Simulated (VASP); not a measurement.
# Sn3Se in VASP: a series of runs, part 2 of 2

VASP 6.6.1. Earlier steps stand in the parts before.

## (3) Single point, PBE

This run uses another cell than the first one, of 26.12 Å³/atom.

Input file INCAR:

```
ALGO = Normal ; EDIFF = 1E-6
ENCUT = 520 ; GGA = PE
ISIF = 2 ; ISMEAR = -1
LASPH = True ; LCHARG = False
LREAL = False ; LWAVE = False
NBANDS = 32 ; NELM = 80
PREC = Accurate ; SIGMA = 0.05
```

Input file KPOINTS:

```
k-points
0
Gamma
  6 6 6
```

Input file POSCAR:

```
Sn3Se
1.0
    4.7100533498      0.0000000000      0.0000000000
    0.0000000000      4.7100533498      0.0000000000
    0.0000000000      0.0000000000      4.7100533498
Sn Se
3 1
Direct
    0.5000000000      0.5000000000      0.0000000000
    0.5000000000      0.0000000000      0.5000000000
    0.0000000000      0.5000000000      0.5000000000
    0.0000000000      0.0000000000      0.0000000000
```

Potentials or basis: VASP PAW PBE potentials, release 64 (Sn_d, Se).

Command:

```sh
$ cat potpaw_PBE.64/Sn_d/POTCAR potpaw_PBE.64/Se/POTCAR > POTCAR
$ mpirun -np 1 vasp_std > vasp.out
```

OUTCAR:

```text
EDIFF = 1E-6
   ENCUT = 520
   GGA = PE
   ISIF = 2
   ISMEAR = -1
   LASPH = True
   LREAL = False
   NELM = 80
   PREC = Accurate

 ion  position               nearest neighbor table
   1  0.500  0.500  0.000-   2 3.33   3 3.33   2 3.33   3 3.33   2 3.33   2 3.33   3 3.33   3 3.33

   2  0.500  0.000  0.500-   1 3.33   3 3.33   1 3.33   1 3.33   3 3.33   1 3.33   3 3.33   3 3.33

   3  0.000  0.500  0.500-   1 3.33   2 3.33   1 3.33   2 3.33   1 3.33   2 3.33   1 3.33   2 3.33

   4  0.000  0.000  0.000-

  LATTYP: Found a simple cubic cell.
 ALAT       =     4.7100533498

  Lattice vectors:

 A1 = (   4.7100533498,   0.0000000000,   0.0000000000)
 A2 = (   0.0000000000,   4.7100533498,   0.0000000000)
 A3 = (   0.0000000000,   0.0000000000,   4.7100533498)

Analysis of symmetry for initial positions (statically):
=====================================================================
 Subroutine PRICEL returns:
 Original cell was already a primitive cell.

 Routine SETGRP: Setting up the symmetry group for a
 simple cubic supercell.

 Subroutine GETGRP returns: Found 48 space group operations
 (whereof 48 operations were pure point group operations)
 out of a pool of 48 trial point group operations.

The static configuration has the point symmetry O_h .

Analysis of symmetry for dynamics (positions and initial velocities):
=====================================================================
 Subroutine PRICEL returns:
 Original cell was already a primitive cell.

 Routine SETGRP: Setting up the symmetry group for a
 simple cubic supercell.

 Subroutine GETGRP returns: Found 48 space group operations
 (whereof 48 operations were pure point group operations)
 out of a pool of 48 trial point group operations.

The dynamic configuration has the point symmetry O_h .

 Subroutine INISYM returns: Found 48 space group operations
 (whereof 48 operations are pure point group operations),
 and found     1 'primitive' translations

----------------------------------------------------------------------------------------

                                     Primitive cell

  volume of cell :     104.4907

  direct lattice vectors                    reciprocal lattice vectors
     4.710053350  0.000000000  0.000000000     0.212311820  0.000000000  0.000000000
     0.000000000  4.710053350  0.000000000     0.000000000  0.212311820  0.000000000
     0.000000000  0.000000000  4.710053350     0.000000000  0.000000000  0.212311820

  length of vectors
     4.710053350  4.710053350  4.710053350     0.212311820  0.212311820  0.212311820

  position of ions in fractional coordinates (direct lattice)
     0.500000000  0.500000000  0.000000000
     0.500000000  0.000000000  0.500000000
     0.000000000  0.500000000  0.500000000
     0.000000000  0.000000000  0.000000000

  ion indices of the primitive-cell ions
   primitive index   ion index
                 1           1
                 2           2
                 3           3
                 4           4

----------------------------------------------------------------------------------------

 KPOINTS: k-points

Automatic generation of k-mesh.
 Grid dimensions read from file:
 generate k-points for:    6    6    6

 Generating k-lattice:

  Cartesian coordinates                     Fractional coordinates (reciprocal lattice)
     0.035385303  0.000000000  0.000000000     0.166666667  0.000000000  0.000000000
     0.000000000  0.035385303  0.000000000     0.000000000  0.166666667  0.000000000
     0.000000000  0.000000000  0.035385303     0.000000000  0.000000000  0.166666667

  Length of vectors
     0.035385303  0.035385303  0.035385303

  Shift w.r.t. Gamma in fractional coordinates (k-lattice)
     0.000000000  0.000000000  0.000000000

 Subroutine IBZKPT returns following result:
 ===========================================

 Found     20 irreducible k-points:

 Following reciprocal coordinates:
            Coordinates               Weight
  0.000000  0.000000  0.000000      1.000000
  0.166667  0.000000  0.000000      6.000000
  0.333333  0.000000  0.000000      6.000000
  0.500000  0.000000  0.000000      3.000000
  0.166667  0.166667  0.000000     12.000000
  0.333333  0.166667  0.000000     24.000000
[... 12 lines left out ...]
  0.500000  0.500000  0.333333      6.000000
  0.500000  0.500000  0.500000      1.000000
   k-points           NKPTS =     20   k-points in BZ     NKDIM =     20   number of bands    NBANDS=     32
   number of dos      NEDOS =    301   number of ions     NIONS =      4
   total plane-waves  NPLWV =  46656
   dimension x,y,z NGX =    36 NGY =   36 NGZ =   36
   dimension x,y,z NGXF=    72 NGYF=   72 NGZF=   72
   ions per type =               3   1
   NGX,Y,Z   is equivalent  to a cutoff of  12.71, 12.71, 12.71 a.u.
   NGXF,Y,Z  is equivalent  to a cutoff of  25.41, 25.41, 25.41 a.u.
 SYSTEM =  unknown system
   PREC   = accura    normal or accurate (medium, high low for compatibility)
   ISTART =      0    job   : 0-new  1-cont  2-samecut
   ICHARG =      2    charge: 1-file 2-atom 10-const
   ISPIN  =      1    spin polarized calculation?
   LNONCOLLINEAR =      F non collinear calculations
   LSORBIT =      F    spin-orbit coupling
   LASPH  =      T    aspherical Exc in radial PAW
   ENCUT  =  520.0 eV  38.22 Ry    6.18 a.u.   8.76  8.76  8.76*2*pi/ulx,y,z
   NELM   =     80;   NELMIN=  2; NELMDL= -5     # of ELM steps
   EDIFF  = 0.1E-05   stopping-criterion for ELM
   LREAL  =      F    real-space projection
   EDIFFG = 0.1E-04   stopping-criterion for IOM
   NSW    =      0    number of steps for IOM
   IBRION =     -1    ionic relax: 0-MD 1-quasi-New 2-CG
   NFREE  =      0    steps in history (QN), initial steepest desc. (CG)
   ISIF   =      2    stress and relaxation
   ISYM   =      2    0-nonsym 1-usesym 2-fastsym
   POTIM  = 0.5000    time-step for ionic-motion
   TEBEG  =    0.0;   TEEND  =   0.0 temperature during run
   PSTRESS=    0.0 pullay stress
   NELECT =      48.0000    total number of electrons
   NUPDOWN=      -1.0000    fix difference up-down
   EMIN   =  10.00;   EMAX   =-10.00  energy-range for DOS
   EFERMI =   0.00;   METHOD = LEGACY
   ISMEAR =    -1;   SIGMA  =   0.05  broadening in eV -4-tet -1-fermi 0-gaus
   EFERMI_NEDOS =   21; number of points for ismear=-14 and -15
   IALGO  =     38    algorithm
   IMIX   =      4    mixing-type and parameters
     AMIX     =   0.40;   BMIX     =  1.00
     AMIX_MAG =   1.60;   BMIX_MAG =  1.00
  volume/ion in A,a.u.               =      26.12       176.28
  Fermi-wavevector in a.u.,A,eV,Ry     =   1.263173  2.387050 21.709530  1.595605
  Thomas-Fermi vector in A             =   2.396543
   LORBIT       =      0    0 simple, 1 ext, 2 COOP (PROOUT), +10 PAW based schemes
   GGA     = PE    functional components
   LHFCALC =     F    Hartree Fock is set to
   AEXX    =    0.0000 exact exchange contribution
   IVDW    =     0    specifies the selected vdW correction
   LEPSILON=     F    determine dielectric tensor
   LRPA    =     F    only Hartree local field effects (RPA)
 non-spin polarized calculation
  energy-cutoff  :      520.00
  volume of cell :      104.49
 maximum number of plane-waves:      2849
 NGX is ok and might be reduce to    36
   NGX = 17   NGY = 17   NGZ = 17

 number of electron      47.9999962 magnetization

 Free energy of the ion-electron system (eV)
  ---------------------------------------------------
  ext. energy  EPLUGINS =         0.00000000
  ---------------------------------------------------
  free energy    TOTEN  =       -14.84027126 eV

  energy without entropy =      -14.82003908  energy(sigma->0) =      -14.83015517

 E-fermi :   7.4708     XC(G=0): -10.2651

 val. band max:        7.4273585277   @ k =   0.0000   0.0000   0.0000
 cond. band min:       7.5008718123   @ k =   0.1667   0.1667   0.1667
 fundamental gap:      0.0735132846
 Fermi energy:         7.4708407517

 k-point     1 :       0.0000    0.0000    0.0000
  band No.  band energies     occupation
      1     -14.3339      2.00000
      2     -14.3339      2.00000
      3     -14.3339      2.00000
      4     -14.3098      2.00000
      5     -14.3098      2.00000
      6     -14.2791      2.00000
[... 689 lines left out ...]
     31      13.7292      0.00000
     32      14.5222      0.00000

------------------------ aborting loop because EDIFF is reached ----------------------------------------

  FORCE on cell =-STRESS in cart. coord.  units (eV):
  Direction    XX          YY          ZZ          XY          YZ          ZX
  --------------------------------------------------------------------------------------
  -------------------------------------------------------------------------------------
  Total        0.8228438      0.8228438      0.8228438      0.0000000      0.0000000     -0.0000000
  in kB       12.6168376     12.6168376     12.6168376      0.0000000      0.0000000     -0.0000000
  external PRESSURE =      12.6168376 kB  Pullay stress =       0.0000000 kB

 VOLUME and BASIS-vectors are now :
 -----------------------------------------------------------------------------
  energy-cutoff  :      520.00
  volume of cell :      104.49
      direct lattice vectors                 reciprocal lattice vectors
     4.710053350  0.000000000  0.000000000     0.212311820  0.000000000  0.000000000
     0.000000000  4.710053350  0.000000000     0.000000000  0.212311820  0.000000000
     0.000000000  0.000000000  4.710053350     0.000000000  0.000000000  0.212311820

 POSITION                                       TOTAL-FORCE (eV/Angst)
 -----------------------------------------------------------------------------------
      2.35503      2.35503      0.00000         0.000000      0.000000      0.000000
      2.35503      0.00000      2.35503         0.000000      0.000000      0.000000
      0.00000      2.35503      2.35503         0.000000      0.000000      0.000000
      0.00000      0.00000      0.00000         0.000000      0.000000      0.000000
 -----------------------------------------------------------------------------------
    total drift:                                0.000000      0.000000      0.000000

  FREE ENERGIE OF THE ION-ELECTRON SYSTEM (eV)
  ---------------------------------------------------
  free  energy   TOTEN  =       -14.8402712564 eV

  energy  without entropy=      -14.8200390832  energy(sigma->0) =      -14.83015517
```

OSZICAR:

```text
N       E                     dE             d eps       ncg     rms          rms(c)
DAV:   1     0.447257977813E+03    0.44726E+03   -0.23819E+04  1336   0.222E+03
DAV:   2     0.443568653963E+02   -0.40290E+03   -0.39114E+03  1288   0.551E+02
DAV:   3    -0.123831245160E+02   -0.56740E+02   -0.54919E+02  1544   0.174E+02
DAV:   4    -0.149124793761E+02   -0.25294E+01   -0.25223E+01  1456   0.392E+01
DAV:   5    -0.149897934834E+02   -0.77314E-01   -0.77311E-01  1760   0.722E+00    0.368E+00
DAV:   6    -0.148559105055E+02    0.13388E+00   -0.19472E-01  1704   0.345E+00    0.214E+00
DAV:   7    -0.148429381404E+02    0.12972E-01   -0.66737E-02  1560   0.151E+00    0.949E-01
DAV:   8    -0.148402576140E+02    0.26805E-02   -0.99818E-03  1624   0.640E-01    0.125E-01
DAV:   9    -0.148402547802E+02    0.28338E-05   -0.14019E-03  1488   0.304E-01    0.418E-02
DAV:  10    -0.148402721619E+02   -0.17382E-04   -0.16843E-04  1720   0.127E-01    0.172E-02
DAV:  11    -0.148402721283E+02    0.33572E-07   -0.16273E-05  1512   0.295E-02    0.607E-03
DAV:  12    -0.148402712564E+02    0.87185E-06   -0.18235E-06  1104   0.111E-02
   1 F= -.14840271E+02 E0= -.14830155E+02  d E =-.202322E-01
```

Run time: 88 s. Hardware: 1 thread of Intel Xeon 8259CL, shared host; peak memory 0.23 GiB.

Results:

- Free energy: -14.8403 eV
- Pressure: 1.3 GPa
- Band gap on the k mesh: zero (bands 24 and 25 overlap by 2.36 eV)

Caveat: spin-orbit coupling is left out, which moves the levels of the heavy elements.

## (4) Single point, PBE

This run uses another cell than the first one, of 27.72 Å³/atom.

Input file INCAR:

```
SYSTEM = Sn3Se
PREC = Accurate
ENCUT = 520
EDIFF = 1E-6
ISMEAR = -1
SIGMA = 0.05
LREAL = .False.
LASPH = .True.
NELM = 100
ALGO = Normal
ISIF = 2
LWAVE = .False.
LCHARG = .True.
GGA = PE
LELF = .True.
LVHAR = .True.
NBANDS = 32
```

Input file KPOINTS:

```
regular mesh
0
Gamma
  6 6 6
  0 0 0
```

Input file POSCAR:

```
Sn3Se
1.0
    4.8042793006      0.0000000000      0.0000000000
    0.0000000000      4.8042793006      0.0000000000
    0.0000000000      0.0000000000      4.8042793006
Sn Se
3 1
Direct
    0.5000000000      0.5000000000      0.0000000000
    0.5000000000      0.0000000000      0.5000000000
    0.0000000000      0.5000000000      0.5000000000
    0.0000000000      0.0000000000      0.0000000000
```

Command:

```sh
$ cat potpaw_PBE.64/Sn_d/POTCAR potpaw_PBE.64/Se/POTCAR > POTCAR
$ mpirun -np 1 vasp_std > vasp.out
```

Run time: 80 s. Hardware: 1 thread of Intel Xeon 8259CL, shared host; peak memory 0.23 GiB.

Results (log left out):

```
Free energy            : -14.8338 eV
Pressure               : -1.5 GPa
Band gap on the k mesh : zero (bands 24 and 25 overlap by 2.16 eV)
```

Levels at points of the mesh, in eV from the Fermi level:
```
           k point  band 22  band 23  band 24  band 25  band 26  band 27
(0.00, 0.00, 0.00)    -4.12    -0.04    -0.04    -0.04     2.23     2.23
(0.50, 0.00, 0.00)    -1.81    -1.67    -1.67    -0.05     1.74     1.97
(0.50, 0.50, 0.00)    -2.03    -2.03    -0.68     0.12     0.13     0.13
(0.50, 0.50, 0.50)    -5.00    -4.50     1.86     1.86     1.86     5.64
```

Caveat: spin-orbit coupling is left out, which moves the levels of the heavy elements.

## (5) Single point, PBE

This run uses another cell than the first one, of 28.26 Å³/atom.

Input file INCAR:

```
PREC = Accurate
ENCUT = 520
EDIFF = 1E-6
ISMEAR = -1
SIGMA = 0.05
LREAL = F
LASPH = T
NELM = 60
ALGO = Normal
ISIF = 2
LWAVE = F
LCHARG = F
GGA = PE
NBANDS = 32
```

Input file KPOINTS:

```
regular mesh
0
Gamma
  6 6 6
```

Input file POSCAR:

```
Sn3Se
1.0
    4.8348806308      0.0000000000      0.0000000000
    0.0000000000      4.8348806308      0.0000000000
    0.0000000000      0.0000000000      4.8348806308
Sn Se
3 1
Direct
    0.5000000000      0.5000000000      0.0000000000
    0.5000000000      0.0000000000      0.5000000000
    0.0000000000      0.5000000000      0.5000000000
    0.0000000000      0.0000000000      0.0000000000
```

Command:

```sh
$ cat potpaw_PBE.64/Sn_d/POTCAR potpaw_PBE.64/Se/POTCAR > POTCAR
$ mpirun -np 1 vasp_std > vasp.out
```

Run time: 97 s. Hardware: 1 thread of Intel Xeon 8259CL, shared host; peak memory 0.23 GiB.

Results (log left out):

* Free energy: -14.8091 eV
* Pressure: -2.3 GPa
* Band gap on the k mesh: zero (bands 24 and 25 overlap by 2.12 eV)

Levels at points of the mesh, in eV from the Fermi level:
```
           k point  band 22  band 23  band 24  band 25  band 26  band 27
(0.00, 0.00, 0.00)    -4.03    -0.04    -0.04    -0.04     2.19     2.19
(0.50, 0.00, 0.00)    -1.77    -1.63    -1.63    -0.02     1.67     1.88
(0.50, 0.50, 0.00)    -2.02    -2.02    -0.70     0.13     0.15     0.15
(0.50, 0.50, 0.50)    -4.89    -4.41     1.81     1.81     1.81     5.52
```

Caveat: spin-orbit coupling is left out, which moves the levels of the heavy elements.

## (6) Single point, PBE (atoms moved at random)

Input file INCAR:

```
ALGO     = Normal         # electronic algorithm
EDIFF    = 1E-7           # SCF threshold, eV
ENCUT    = 520            # plane-wave cutoff, eV
GGA      = PE             # functional
ISIF     = 2              # what is computed and relaxed
ISMEAR   = -1             # smearing method
LASPH    = T              # aspherical terms in the spheres
LCHARG   = F              # write CHGCAR
LREAL    = F              # projectors in reciprocal space
LWAVE    = F              # write WAVECAR
NBANDS   = 32             # bands
NELM     = 80             # most SCF steps
PREC     = Accurate       # precision mode
SIGMA    = 0.05           # smearing width, eV
```

Input file KPOINTS:

```
k-points
0
Gamma
  6 6 6
```

Input file POSCAR:

```
Sn3Se
1.0
    4.7418790000      0.0000000000      0.0000000000
    0.0000000000      4.7418790000      0.0000000000
    0.0000000000      0.0000000000      4.7418790000
Sn Se
3 1
Direct
    0.5037980000      0.5040020000     -0.0019010000
    0.5112090000     -0.0083810000      0.4989670000
    0.0041860000      0.5094510000      0.5120050000
    0.0047890000     -0.0077060000     -0.0002770000
```

Potentials or basis: VASP PAW PBE potentials, release 64 (Sn_d, Se).

Command:

```sh
$ cat potpaw_PBE.64/Sn_d/POTCAR potpaw_PBE.64/Se/POTCAR > POTCAR
$ mpirun -np 1 vasp_std > vasp.out
```

Run time: 6.7 min. Hardware: 1 thread of Intel Xeon 8259CL, shared host; peak memory 0.42 GiB.

The run converged. Its results:

```
Free energy            : -14.8442 eV
Pressure               : 0.3 GPa
Largest force          : 0.167 eV/Å
Band gap on the k mesh : zero (bands 24 and 25 overlap by 2.28 eV)
```

Forces on the atoms (eV/Å):
```
Sn  -0.039 -0.103  0.071
Sn  -0.006  0.147 -0.079
Sn   0.036 -0.080 -0.011
Se   0.009  0.036  0.019
```

Levels at points of the mesh, in eV from the Fermi level:
```tsv
k point	band 20	band 21	band 22	band 23	band 24	band 25	band 26	band 27	band 28	band 29
(0.00, 0.00, 0.00)	-4.30	-4.29	-4.28	-0.03	-0.03	-0.03	2.30	2.31	2.31	4.23
(0.50, 0.00, 0.00)	-3.24	-3.23	-1.89	-1.75	-1.74	-0.16	1.90	2.13	2.25	2.28
(0.00, 0.50, 0.00)	-3.26	-3.25	-1.88	-1.74	-1.72	-0.11	1.88	2.17	2.19	2.22
(0.00, 0.00, 0.50)	-3.24	-3.24	-1.89	-1.75	-1.73	-0.13	1.88	2.17	2.20	2.24
(0.50, 0.50, 0.00)	-2.60	-2.35	-2.02	-1.98	-0.61	-0.05	0.13	0.28	3.16	3.17
(0.00, 0.50, 0.50)	-2.58	-2.35	-2.03	-2.00	-0.60	-0.15	0.11	0.39	3.16	3.18
(0.50, 0.00, 0.50)	-2.65	-2.27	-2.02	-1.99	-0.63	0.06	0.12	0.22	3.16	3.17
(0.50, 0.50, 0.50)	-5.22	-5.21	-5.18	-4.66	1.98	1.99	2.00	5.89	5.90	6.10
```

Caveat: the cell differs from its parent crystal (atoms moved at random); spin-orbit coupling is left out, which moves the levels of the heavy elements.

## (7) The runs side by side

```csv
cell,gap on the mesh (eV),pressure (GPa)
"a = 4.678 Å, 4 atoms, atomic positions A",none,2.4
"a = 4.710 Å, 4 atoms, atomic positions A",none,1.3
"a = 4.804 Å, 4 atoms, atomic positions A",none,-1.5
"a = 4.835 Å, 4 atoms, atomic positions A",none,-2.3
"a = 4.742 Å, 4 atoms, atomic positions B",none,0.3
```

Alike in all rows: task single point; level PBE; potentials or basis VASP PAW PBE potentials, release 64 (Sn_d, Se); no spin polarisation; k mesh 6 × 6 × 6; cutoff (eV) 520; smearing fermi-dirac 0.05 eV.

Caveats: spin-orbit coupling is left out, which moves the levels of the heavy elements.

Absolute energies hang on the potentials; compare differences alone.

The gap in the log of VASP goes by the Fermi energy; the results here count the filled bands.